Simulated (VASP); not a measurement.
# CdS in VASP: single point with PBE+D3(BJ)

Aim: the single point of CdS with PBE+D3(BJ).

Program: VASP 6.6.1. These are calculated values, not measurements. Logs are shortened: lines on timing, memory, paths and dates and some standing lists are left out, and cuts for length are marked.

## Step 1: The cell of the first run

The cell holds a slab with vacuum, 2 atoms: a = 4.226 Å, b = 4.226 Å, c = 28.000 Å, α = 90.00°, β = 90.00°, γ = 120.00°.

## Step 2: Single point, PBE+D3(BJ)

INCAR

```
SYSTEM = CdS
ALGO = Normal
DIPOL = 0.5 0.5 0.500
EDIFF = 1E-6
ENCUT = 400
GGA = PE
GGA_COMPAT = .False.
IDIPOL = 3
ISIF = 2
ISMEAR = 0
IVDW = 12
LASPH = .True.
LCHARG = .False.
LDIPOL = .True.
LREAL = .False.
LWAVE = .False.
NBANDS = 16
NELM = 120
NELMDL = -8
PREC = Accurate
SIGMA = 0.1
```

KPOINTS

```
k-points
0
Gamma
  6 6 1
  0 0 0
```

POSCAR

```
CdS
1.0
    4.2256701244      0.0000000000      0.0000000000
   -2.1128350622      3.6595376757      0.0000000000
    0.0000000000      0.0000000000     28.0000000000
Cd S
1 1
Direct
    0.3333333333      0.6666666667      0.5088928571
    0.6666666667      0.3333333333      0.4911071429
```

Potentials or basis: VASP PAW PBE potentials, release 64 (Cd, S).

Started as:

```sh
$ cat potpaw_PBE.64/Cd/POTCAR potpaw_PBE.64/S/POTCAR > POTCAR
$ mpirun -np 1 vasp_std > vasp.out
```

OUTCAR:

```text
SYSTEM = CdS
   EDIFF = 1E-6
   ENCUT = 400
   GGA = PE
   ISIF = 2
   ISMEAR = 0
   IVDW = 12
   LASPH = .True.
   LREAL = .False.
   NELM = 120
   NELMDL = -8
   PREC = Accurate
 IVDW          = 12

 ion  position               nearest neighbor table
   1  0.333  0.667  0.509-   2 2.49   2 2.49   2 2.49
   2  0.667  0.333  0.491-   1 2.49   1 2.49   1 2.49

  LATTYP: Found a hexagonal cell.
 ALAT       =     4.2256701244
 C/A-ratio  =     6.6261679629

  Lattice vectors:

 A1 = (   4.2256701244,   0.0000000000,   0.0000000000)
 A2 = (  -2.1128350622,   3.6595376757,   0.0000000000)
 A3 = (   0.0000000000,   0.0000000000,  28.0000000000)

Analysis of symmetry for initial positions (statically):
=====================================================================
 Subroutine PRICEL returns:
 Original cell was already a primitive cell.

 Routine SETGRP: Setting up the symmetry group for a
 hexagonal supercell.

 Subroutine GETGRP returns: Found  6 space group operations
 (whereof  6 operations were pure point group operations)
 out of a pool of 24 trial point group operations.

The static configuration has the point symmetry C_3v.

Analysis of symmetry for dynamics (positions and initial velocities):
=====================================================================
 Subroutine PRICEL returns:
 Original cell was already a primitive cell.

 Routine SETGRP: Setting up the symmetry group for a
 hexagonal supercell.

 Subroutine GETGRP returns: Found  6 space group operations
 (whereof  6 operations were pure point group operations)
 out of a pool of 24 trial point group operations.

The dynamic configuration has the point symmetry C_3v.

 Subroutine INISYM returns: Found  6 space group operations
 (whereof  6 operations are pure point group operations),
 and found     1 'primitive' translations

----------------------------------------------------------------------------------------

                                     Primitive cell

  volume of cell :     432.9920

  direct lattice vectors                    reciprocal lattice vectors
     4.225670124  0.000000000  0.000000000     0.236648856  0.136629281  0.000000000
    -2.112835062  3.659537676  0.000000000     0.000000000  0.273258561  0.000000000
     0.000000000  0.000000000 28.000000000     0.000000000  0.000000000  0.035714286

  length of vectors
     4.225670124  4.225670124 28.000000000     0.273258561  0.273258561  0.035714286

  position of ions in fractional coordinates (direct lattice)
     0.333333333  0.666666667  0.508892857
     0.666666667  0.333333333  0.491107143

  ion indices of the primitive-cell ions
   primitive index   ion index
                 1           1
                 2           2

----------------------------------------------------------------------------------------

 KPOINTS: k-points

Automatic generation of k-mesh.
 Grid dimensions read from file:
 generate k-points for:    6    6    1

 Generating k-lattice:

  Cartesian coordinates                     Fractional coordinates (reciprocal lattice)
     0.039441476  0.022771547  0.000000000     0.166666667  0.000000000  0.000000000
     0.000000000  0.045543094  0.000000000     0.000000000  0.166666667  0.000000000
     0.000000000  0.000000000  0.035714286     0.000000000  0.000000000  1.000000000

  Length of vectors
     0.045543094  0.045543094  0.035714286

  Shift w.r.t. Gamma in fractional coordinates (k-lattice)
     0.000000000  0.000000000  0.000000000

 Subroutine IBZKPT returns following result:
 ===========================================

 Found      7 irreducible k-points:

 Following reciprocal coordinates:
            Coordinates               Weight
  0.000000  0.000000  0.000000      1.000000
  0.166667  0.000000  0.000000      6.000000
  0.333333  0.000000  0.000000      6.000000
  0.500000  0.000000  0.000000      3.000000
  0.166667  0.166667  0.000000      6.000000
  0.333333  0.166667  0.000000     12.000000
  0.333333  0.333333  0.000000      2.000000
   k-points           NKPTS =      7   k-points in BZ     NKDIM =      7   number of bands    NBANDS=     16
   number of dos      NEDOS =    301   number of ions     NIONS =      2
   total plane-waves  NPLWV = 150528
   dimension x,y,z NGX =    28 NGY =   28 NGZ =  192
   dimension x,y,z NGXF=    56 NGYF=   56 NGZF=  384
   ions per type =               1   1
   NGX,Y,Z   is equivalent  to a cutoff of  11.02, 11.02, 11.40 a.u.
   NGXF,Y,Z  is equivalent  to a cutoff of  22.03, 22.03, 22.80 a.u.
 SYSTEM =  CdS
   PREC   = accura    normal or accurate (medium, high low for compatibility)
   ISTART =      0    job   : 0-new  1-cont  2-samecut
   ICHARG =      2    charge: 1-file 2-atom 10-const
   ISPIN  =      1    spin polarized calculation?
   LNONCOLLINEAR =      F non collinear calculations
   LSORBIT =      F    spin-orbit coupling
   LASPH  =      T    aspherical Exc in radial PAW
   ENCUT  =  400.0 eV  29.40 Ry    5.42 a.u.   6.89  6.89 45.66*2*pi/ulx,y,z
   NELM   =    120;   NELMIN=  2; NELMDL= -8     # of ELM steps
   EDIFF  = 0.1E-05   stopping-criterion for ELM
   LREAL  =      F    real-space projection
   EDIFFG = 0.1E-04   stopping-criterion for IOM
   NSW    =      0    number of steps for IOM
   IBRION =     -1    ionic relax: 0-MD 1-quasi-New 2-CG
   NFREE  =      0    steps in history (QN), initial steepest desc. (CG)
   ISIF   =      2    stress and relaxation
   ISYM   =      2    0-nonsym 1-usesym 2-fastsym
   POTIM  = 0.5000    time-step for ionic-motion
   TEBEG  =    0.0;   TEEND  =   0.0 temperature during run
   PSTRESS=    0.0 pullay stress
   NELECT =      18.0000    total number of electrons
   NUPDOWN=      -1.0000    fix difference up-down
   EMIN   =  10.00;   EMAX   =-10.00  energy-range for DOS
   EFERMI =   0.00;   METHOD = LEGACY
   ISMEAR =     0;   SIGMA  =   0.10  broadening in eV -4-tet -1-fermi 0-gaus
   EFERMI_NEDOS =   21; number of points for ismear=-14 and -15
   IALGO  =     38    algorithm
   IMIX   =      4    mixing-type and parameters
     AMIX     =   0.40;   BMIX     =  1.00
     AMIX_MAG =   1.60;   BMIX_MAG =  1.00
  volume/ion in A,a.u.               =     216.50      1460.99
  Fermi-wavevector in a.u.,A,eV,Ry     =   0.567117  1.071695  4.375923  0.321621
  Thomas-Fermi vector in A             =   1.605795
   LORBIT       =      0    0 simple, 1 ext, 2 COOP (PROOUT), +10 PAW based schemes
   GGA     = PE    functional components
   LHFCALC =     F    Hartree Fock is set to
   AEXX    =    0.0000 exact exchange contribution
   IVDW    =    12    specifies the selected vdW correction
   LEPSILON=     F    determine dielectric tensor
   LRPA    =     F    only Hartree local field effects (RPA)
 non-spin polarized calculation
 Gauss-broadening in eV      SIGMA  =   0.10
  energy-cutoff  :      400.00
  volume of cell :      432.99
 maximum number of plane-waves:      7910
 NGX is ok and might be reduce to    28
   NGX = 13   NGY = 13   NGZ = 91

 dipolmoment           0.000000      0.000000      0.000002 electrons x Angstroem

 number of electron      18.0000002 magnetization

 dipolmoment           0.000000      0.000000     -0.121270 electrons x Angstroem

 Free energy of the ion-electron system (eV)
  ---------------------------------------------------
  ext. energy  EPLUGINS =         0.00000000
  ---------------------------------------------------
  free energy    TOTEN  =        -5.58231730 eV

  energy without entropy =       -5.58231730  energy(sigma->0) =       -5.58231730

 E-fermi :  -4.3705     XC(G=0):  -1.4941

 val. band max:       -4.8588647674   @ k =   0.0000   0.0000   0.0000
 cond. band min:      -3.1310985428   @ k =   0.0000   0.0000   0.0000
 fundamental gap:      1.7277662246
 Fermi energy:        -4.3704682591

 k-point     1 :       0.0000    0.0000    0.0000
  band No.  band energies     occupation
      1     -16.4174      2.00000
      2     -12.4499      2.00000
      3     -12.4499      2.00000
      4     -12.0300      2.00000
      5     -12.0300      2.00000
      6     -11.9260      2.00000
[... 8 lines left out ...]
     15       1.6323      0.00000
     16       1.8887      0.00000

 k-point     2 :       0.1667    0.0000    0.0000
  band No.  band energies     occupation
      1     -16.3429      2.00000
      2     -12.4081      2.00000
      3     -12.3930      2.00000
      4     -12.0582      2.00000
      5     -12.0295      2.00000
      6     -11.8747      2.00000
[... 8 lines left out ...]
     15       1.7294      0.00000
     16       1.9667      0.00000

 k-point     3 :       0.3333    0.0000    0.0000
  band No.  band energies     occupation
      1     -16.1946      2.00000
      2     -12.2855      2.00000
      3     -12.2806      2.00000
      4     -12.0955      2.00000
      5     -12.0190      2.00000
      6     -11.7403      2.00000
[... 8 lines left out ...]
     15       2.4446      0.00000
     16       2.8014      0.00000

 k-point     4 :       0.5000    0.0000    0.0000
  band No.  band energies     occupation
      1     -16.1215      2.00000
      2     -12.2299      2.00000
      3     -12.2250      2.00000
      4     -12.0939      2.00000
      5     -12.0037      2.00000
      6     -11.6150      2.00000
[... 8 lines left out ...]
     15       3.0393      0.00000
     16       3.3486      0.00000

 k-point     5 :       0.1667    0.1667    0.0000
  band No.  band energies     occupation
      1     -16.2316      2.00000
      2     -12.3485      2.00000
      3     -12.2819      2.00000
      4     -12.0882      2.00000
      5     -12.0266      2.00000
      6     -11.7775      2.00000
[... 8 lines left out ...]
     15       2.0670      0.00000
     16       2.4331      0.00000

 k-point     6 :       0.3333    0.1667    0.0000
  band No.  band energies     occupation
      1     -16.1221      2.00000
      2     -12.2582      2.00000
      3     -12.2055      2.00000
      4     -12.1014      2.00000
      5     -12.0211      2.00000
      6     -11.5862      2.00000
[... 8 lines left out ...]
     15       2.8903      0.00000
     16       3.3738      0.00000

 k-point     7 :       0.3333    0.3333    0.0000
  band No.  band energies     occupation
      1     -16.0867      2.00000
      2     -12.2175      2.00000
      3     -12.2008      2.00000
      4     -12.1023      2.00000
      5     -12.0428      2.00000
      6     -11.4565      2.00000
[... 8 lines left out ...]
     15       3.6164      0.00000
     16       3.8172      0.00000

------------------------ aborting loop because EDIFF is reached ----------------------------------------

 vacuum level on the upper side and lower side of the slab       (xc-potential included)        -0.701         0.689

 Edisp (eV)   -0.26107

 E8    (eV) :    -0.1141

  FORCE on cell =-STRESS in cart. coord.  units (eV):
  Direction    XX          YY          ZZ          XY          YZ          ZX
  --------------------------------------------------------------------------------------
  -------------------------------------------------------------------------------------
  Total      -0.76681    -0.76681    -0.31261     0.00000     0.00000    -0.00000
  in kB      -2.83738    -2.83738    -1.15673     0.00000     0.00000    -0.00000
  external pressure =       -2.28 kB  Pullay stress =        0.00 kB

 VOLUME and BASIS-vectors are now :
 -----------------------------------------------------------------------------
  energy-cutoff  :      400.00
  volume of cell :      432.99
      direct lattice vectors                 reciprocal lattice vectors
     4.225670124  0.000000000  0.000000000     0.236648856  0.136629281  0.000000000
    -2.112835062  3.659537676  0.000000000     0.000000000  0.273258561  0.000000000
     0.000000000  0.000000000 28.000000000     0.000000000  0.000000000  0.035714286

 POSITION                                       TOTAL-FORCE (eV/Angst)
 -----------------------------------------------------------------------------------
     -0.00000      2.43969     14.24900         0.000000     -0.000000     -0.359341
      2.11284      1.21985     13.75100        -0.000000      0.000000      0.359341
 -----------------------------------------------------------------------------------
    total drift:                                0.000001     -0.000001      0.000350

  FREE ENERGIE OF THE ION-ELECTRON SYSTEM (eV)
  ---------------------------------------------------
  free  energy   TOTEN  =        -5.8433859196 eV

  energy  without entropy=       -5.8433859196  energy(sigma->0) =       -5.84338592

 vacuum level on the upper side and lower side of the slab         0.046         1.465
```

Wall time 2.2 min (1 thread of Intel Xeon (Emerald Rapids), shared host); peak memory 0.39 GiB.

Results:

```
Free energy                : -5.8434 eV
Largest force              : 0.359 eV/Å
Band gap on the k mesh     : 1.73 eV
Dispersion energy per atom : -0.131 eV
```

Forces on the atoms (eV/Å):
```
Cd   0.000  0.000 -0.359
S    0.000  0.000  0.359
```
